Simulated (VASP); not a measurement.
# Pb in VASP: settings compared

The runs below take Pb through single point, relaxation of the atoms, with r2SCANh, PBE0+D3(BJ), PBE0, BLYP+D4.

All numbers are computed with VASP 6.6.1; they aren't measurements. Logs are shortened: lines on timing, memory, paths and dates and some standing lists are left out, and cuts for length are marked.

**1. The cell of the first run**

It takes space group Fm-3m (No. 225, cubic). Conventional cell: a = 4.950 Å, b = 4.950 Å, c = 4.950 Å, α = 90.00°, β = 90.00°, γ = 90.00°. Pb (site symmetry m-3m) has 12 Pb at 3.50 Å within 4.6 Å.

**2. Single point, r2SCANh**

POSCAR

```
Pb
1.0
    0.0000000000      2.4750200000      2.4750200000
    2.4750200000      0.0000000000      2.4750200000
    2.4750200000      2.4750200000      0.0000000000
Pb
1
Direct
    0.0000000000      0.0000000000      0.0000000000
```

INCAR.step1

```
SYSTEM = Pb
ALGO     = Normal         ! electronic algorithm
EDIFF    = 1E-5           ! SCF threshold, eV
ENCUT    = 520            ! plane-wave cutoff, eV
GGA      = PE             ! functional
ISIF     = 2              ! what is computed and relaxed
ISMEAR   = -1             ! smearing method
LASPH    = .TRUE.         ! aspherical terms in the spheres
LCHARG   = .FALSE.        ! write CHGCAR
LREAL    = .FALSE.        ! projectors in reciprocal space
LWAVE    = .TRUE.         ! write WAVECAR
NBANDS   = 13             ! bands
NELM     = 100            ! most SCF steps
PREC     = Accurate       ! precision mode
SIGMA    = 0.15           ! smearing width, eV
```

INCAR.step2

```
SYSTEM = Pb
AEXX     = 0.1            ! exact-exchange fraction
ALGO     = Normal         ! electronic algorithm
EDIFF    = 1E-6           ! SCF threshold, eV
ENCUT    = 520            ! plane-wave cutoff, eV
ISIF     = 2              ! what is computed and relaxed
ISMEAR   = -1             ! smearing method
ISTART   = 1            
LASPH    = .TRUE.         ! aspherical terms in the spheres
LCHARG   = .FALSE.        ! write CHGCAR
LHFCALC  = .TRUE.         ! exact exchange
LMIXTAU  = .TRUE.       
LREAL    = .FALSE.        ! projectors in reciprocal space
LWAVE    = .FALSE.        ! write WAVECAR
METAGGA  = R2SCAN         ! meta-GGA
NBANDS   = 13             ! bands
NELM     = 100            ! most SCF steps
PREC     = Accurate       ! precision mode
PRECFOCK = Normal       
SIGMA    = 0.15           ! smearing width, eV
```

KPOINTS

```
k-points
0
G
  7 7 7
  0 0 0
```

Potentials or basis: VASP PAW PBE potentials, release 64 (Pb_d).

Run with:

```console
cat potpaw_PBE.64/Pb_d/POTCAR > POTCAR
cp INCAR.step1 INCAR
mpirun -np 1 vasp_std > vasp.out
cp INCAR.step2 INCAR
mpirun -np 1 vasp_std > vasp.out
```

OUTCAR:

```text
SYSTEM = Pb
   AEXX = 0.1
   EDIFF = 1E-6
   ENCUT = 520
   ISIF = 2
   ISMEAR = -1
   ISTART = 1
   LASPH = .TRUE.
   LHFCALC = .TRUE.
   LREAL = .FALSE.
   METAGGA = R2SCAN
   NELM = 100
   PREC = Accurate
   PRECFOCK = Normal

 ion  position               nearest neighbor table
   1  0.000  0.000  0.000-

  LATTYP: Found a face centered cubic cell.
 ALAT       =     4.9500400000

  Lattice vectors:

 A1 = (   0.0000000000,   2.4750200000,   2.4750200000)
 A2 = (   2.4750200000,   0.0000000000,   2.4750200000)
 A3 = (   2.4750200000,   2.4750200000,   0.0000000000)

Analysis of symmetry for initial positions (statically):
=====================================================================
 Subroutine PRICEL returns:
 Original cell was already a primitive cell.

 Routine SETGRP: Setting up the symmetry group for a
 face centered cubic supercell.

 Subroutine GETGRP returns: Found 48 space group operations
 (whereof 48 operations were pure point group operations)
 out of a pool of 48 trial point group operations.

The static configuration has the point symmetry O_h .

Analysis of symmetry for dynamics (positions and initial velocities):
=====================================================================
 Subroutine PRICEL returns:
 Original cell was already a primitive cell.

 Routine SETGRP: Setting up the symmetry group for a
 face centered cubic supercell.

 Subroutine GETGRP returns: Found 48 space group operations
 (whereof 48 operations were pure point group operations)
 out of a pool of 48 trial point group operations.

The dynamic configuration has the point symmetry O_h .

 Subroutine INISYM returns: Found 48 space group operations
 (whereof 48 operations are pure point group operations),
 and found     1 'primitive' translations

----------------------------------------------------------------------------------------

                                     Primitive cell

  volume of cell :      30.3226

  direct lattice vectors                    reciprocal lattice vectors
     0.000000000  2.475020000  2.475020000    -0.202018570  0.202018570  0.202018570
     2.475020000  0.000000000  2.475020000     0.202018570 -0.202018570  0.202018570
     2.475020000  2.475020000  0.000000000     0.202018570  0.202018570 -0.202018570

  length of vectors
     3.500206851  3.500206851  3.500206851     0.349906427  0.349906427  0.349906427

  position of ions in fractional coordinates (direct lattice)
     0.000000000  0.000000000  0.000000000

  ion indices of the primitive-cell ions
   primitive index   ion index
                 1           1

----------------------------------------------------------------------------------------

 KPOINTS: k-points

Automatic generation of k-mesh.
 Grid dimensions read from file:
 generate k-points for:    7    7    7

 Generating k-lattice:

  Cartesian coordinates                     Fractional coordinates (reciprocal lattice)
    -0.028859796  0.028859796  0.028859796     0.142857143  0.000000000  0.000000000
     0.028859796 -0.028859796  0.028859796     0.000000000  0.142857143  0.000000000
     0.028859796  0.028859796 -0.028859796     0.000000000  0.000000000  0.142857143

  Length of vectors
     0.049986632  0.049986632  0.049986632

  Shift w.r.t. Gamma in fractional coordinates (k-lattice)
     0.000000000  0.000000000  0.000000000

 Subroutine IBZKPT returns following result:
 ===========================================

 Found     20 irreducible k-points:

 Following reciprocal coordinates:
            Coordinates               Weight
  0.000000  0.000000  0.000000      1.000000
  0.142857  0.000000  0.000000      8.000000
  0.285714  0.000000  0.000000      8.000000
  0.428571  0.000000  0.000000      8.000000
  0.142857  0.142857  0.000000      6.000000
  0.285714  0.142857  0.000000     24.000000
[... 12 lines left out ...]
 -0.428571  0.428571  0.142857     24.000000
 -0.285714  0.428571  0.142857     24.000000
   k-points           NKPTS =     20   k-points in BZ     NKDIM =    343   number of bands    NBANDS=     13
   number of dos      NEDOS =    301   number of ions     NIONS =      1
   total plane-waves  NPLWV =  21952
   dimension x,y,z NGX =    28 NGY =   28 NGZ =   28
   dimension x,y,z NGXF=    56 NGYF=   56 NGZF=   56
   ions per type =               1
   NGX,Y,Z   is equivalent  to a cutoff of  13.30, 13.30, 13.30 a.u.
   NGXF,Y,Z  is equivalent  to a cutoff of  26.60, 26.60, 26.60 a.u.
 SYSTEM =  Pb
   PREC   = accura    normal or accurate (medium, high low for compatibility)
   ISTART =      1    job   : 0-new  1-cont  2-samecut
   ICHARG =      0    charge: 1-file 2-atom 10-const
   ISPIN  =      1    spin polarized calculation?
   LNONCOLLINEAR =      F non collinear calculations
   LSORBIT =      F    spin-orbit coupling
   LASPH  =      T    aspherical Exc in radial PAW
   ENCUT  =  520.0 eV  38.22 Ry    6.18 a.u.   6.51  6.51  6.51*2*pi/ulx,y,z
   NELM   =    100;   NELMIN=  2; NELMDL=  0     # of ELM steps
   EDIFF  = 0.1E-05   stopping-criterion for ELM
   LREAL  =      F    real-space projection
   EDIFFG = 0.1E-04   stopping-criterion for IOM
   NSW    =      0    number of steps for IOM
   IBRION =     -1    ionic relax: 0-MD 1-quasi-New 2-CG
   NFREE  =      0    steps in history (QN), initial steepest desc. (CG)
   ISIF   =      2    stress and relaxation
   ISYM   =      3    0-nonsym 1-usesym 2-fastsym
   POTIM  = 0.5000    time-step for ionic-motion
   TEBEG  =    0.0;   TEEND  =   0.0 temperature during run
   PSTRESS=    0.0 pullay stress
   NELECT =      14.0000    total number of electrons
   NUPDOWN=      -1.0000    fix difference up-down
   EMIN   =  10.00;   EMAX   =-10.00  energy-range for DOS
   EFERMI =   0.00;   METHOD = LEGACY
   ISMEAR =    -1;   SIGMA  =   0.15  broadening in eV -4-tet -1-fermi 0-gaus
   EFERMI_NEDOS =   21; number of points for ismear=-14 and -15
   IALGO  =     38    algorithm
   IMIX   =      1    mixing-type and parameters
     AMIX     =   0.40;   BMIX     =  1.00
     AMIX_MAG =   1.60;   BMIX_MAG =  1.00
  volume/ion in A,a.u.               =      30.32       204.63
  Fermi-wavevector in a.u.,A,eV,Ry     =   1.265306  2.391081 21.782907  1.600999
  Thomas-Fermi vector in A             =   2.398566
   LORBIT       =      0    0 simple, 1 ext, 2 COOP (PROOUT), +10 PAW based schemes
   METAGGA = R2SCAN    functional components
   LHFCALC =     T    Hartree Fock is set to
   PRECFOCK=normal    Normal, Fast or Accurate (Low or Medium for compatibility)
   ENCUT4O =  -1.0   cutoff for four orbital integrals eV
   NKREDX  =     1    reduce k-point grid by
   NKREDY  =     1    reduce k-point grid by
   NKREDZ  =     1    reduce k-point grid by
   AEXX    =    0.1000 exact exchange contribution
   HFSCREEN=    0.0000 screening length (either q_TF or 0.3 A-1)
   HFSCREENC=   0.0000 screening length for correlation (either q_TF or 0.3 A-1)
   ENCUTFOCK=  -1.0 apply spherical cutoff to Coloumb kernel
   IVDW    =     0    specifies the selected vdW correction
   LEPSILON=     F    determine dielectric tensor
   LRPA    =     F    only Hartree local field effects (RPA)
 non-spin polarized calculation
  energy-cutoff  :      520.00
  volume of cell :       30.32
 maximum number of plane-waves:       869
 NGX is ok and might be reduce to    28

 number of electron      13.9999999 magnetization

 Free energy of the ion-electron system (eV)
  ---------------------------------------------------
  ext. energy  EPLUGINS =         0.00000000
  ---------------------------------------------------
  free energy    TOTEN  =       -51.56216421 eV

  energy without entropy =      -51.54144053  energy(sigma->0) =      -51.55180237

 E-fermi :   7.2845     XC(G=0):  -9.9724

 val. band max:        6.9642472277   @ k =   0.4286   0.2857   0.1429
 cond. band min:       7.6475006959   @ k =  -0.4286   0.4286   0.0000
 fundamental gap:      0.6832534683
 Fermi energy:         7.2844672019

 k-point     1 :       0.0000    0.0000    0.0000
  band No.  band energies     occupation
      1     -11.3637      2.00000
      2     -11.3637      2.00000
      3     -11.3637      2.00000
      4     -11.2122      2.00000
      5     -11.2122      2.00000
      6      -5.7480      2.00000
      7      15.3573      0.00000
      8      15.3573      0.00000
      9      15.3573      0.00000
     10      17.9855      0.00000
     11      19.8566      0.00000
     12      20.7073      0.00000
     13      20.7073      0.00000

 k-point     2 :       0.1429    0.0000    0.0000
  band No.  band energies     occupation
      1     -11.3659      2.00000
      2     -11.3373      2.00000
      3     -11.3373      2.00000
      4     -11.2099      2.00000
      5     -11.2099      2.00000
      6      -5.3180      2.00000
      7      11.7755      0.00000
      8      14.8801      0.00000
      9      14.8801      0.00000
     10      17.4212      0.00000
     11      21.1508      0.00000
     12      21.4913      0.00000
     13      21.5243      0.00000

 k-point     3 :       0.2857    0.0000    0.0000
  band No.  band energies     occupation
      1     -11.3792      2.00000
      2     -11.3282      2.00000
      3     -11.3282      2.00000
      4     -11.1533      2.00000
      5     -11.1533      2.00000
      6      -4.0409      2.00000
      7       6.8660      1.88425
      8      14.0309      0.00000
      9      14.0309      0.00000
     10      17.1014      0.00000
     11      19.3942      0.00000
     12      20.2955      0.00000
     13      20.2955      0.00000
[... 241 lines left out ...]
 k-point    19 :      -0.4286    0.4286    0.1429
  band No.  band energies     occupation
      1     -11.4487      2.00000
      2     -11.3843      2.00000
      3     -11.1692      2.00000
      4     -11.1025      2.00000
      5     -11.0485      2.00000
      6      -0.6626      2.00000
      7       4.7188      2.00000
      8       7.8265      0.05248
      9       8.6695      0.00020
     10      16.3134      0.00000
     11      17.2027      0.00000
     12      22.9528      0.00000
     13      25.9166      0.00000

 k-point    20 :      -0.2857    0.4286    0.1429
  band No.  band energies     occupation
      1     -11.3921      2.00000
      2     -11.3044      2.00000
      3     -11.2435      2.00000
      4     -11.1617      2.00000
      5     -11.0502      2.00000
      6      -0.2349      2.00000
      7       5.1994      2.00000
      8       5.5283      1.99998
      9       8.9222      0.00004
     10      17.1722      0.00000
     11      20.8350      0.00000
     12      21.7635      0.00000
     13      22.0666      0.00000

------------------------ aborting loop because EDIFF is reached ----------------------------------------

  FORCE on cell =-STRESS in cart. coord.  units (eV):
  Direction    XX          YY          ZZ          XY          YZ          ZX
  --------------------------------------------------------------------------------------
  -------------------------------------------------------------------------------------
  Total        0.2708064      0.2708064      0.2708064      0.0000000     -0.0000000     -0.0000000
  in kB       14.3088041     14.3088041     14.3088041      0.0000000     -0.0000000     -0.0000000
  external PRESSURE =      14.3088041 kB  Pullay stress =       0.0000000 kB

 VOLUME and BASIS-vectors are now :
 -----------------------------------------------------------------------------
  energy-cutoff  :      520.00
  volume of cell :       30.32
      direct lattice vectors                 reciprocal lattice vectors
     0.000000000  2.475020000  2.475020000    -0.202018570  0.202018570  0.202018570
     2.475020000  0.000000000  2.475020000     0.202018570 -0.202018570  0.202018570
     2.475020000  2.475020000  0.000000000     0.202018570  0.202018570 -0.202018570

 POSITION                                       TOTAL-FORCE (eV/Angst)
 -----------------------------------------------------------------------------------
      0.00000      0.00000      0.00000         0.000000      0.000000     -0.000000
 -----------------------------------------------------------------------------------
    total drift:                               -0.000000     -0.000000      0.000000

  FREE ENERGIE OF THE ION-ELECTRON SYSTEM (eV)
  ---------------------------------------------------
  free  energy   TOTEN  =       -51.5621642079 eV

  energy  without entropy=      -51.5414405271  energy(sigma->0) =      -51.55180237
```

Run time: 19 min. Hardware: 1 thread of Intel Xeon 6975P-C (Granite Rapids), shared host; peak memory 0.19 GiB.

What came out:

```
Free energy            : -51.5622 eV
Pressure               : 1.4 GPa
Band gap on the k mesh : zero (bands 7 and 8 overlap by 9.83 eV)
```

Caveat: the PAW data sets were made with another functional, which shifts forces and pressure a little; spin-orbit coupling is left out, which moves the levels of the heavy elements.

[end of part 1 of 2]

The gap in the log of VASP goes by the Fermi energy; the results here count the filled bands.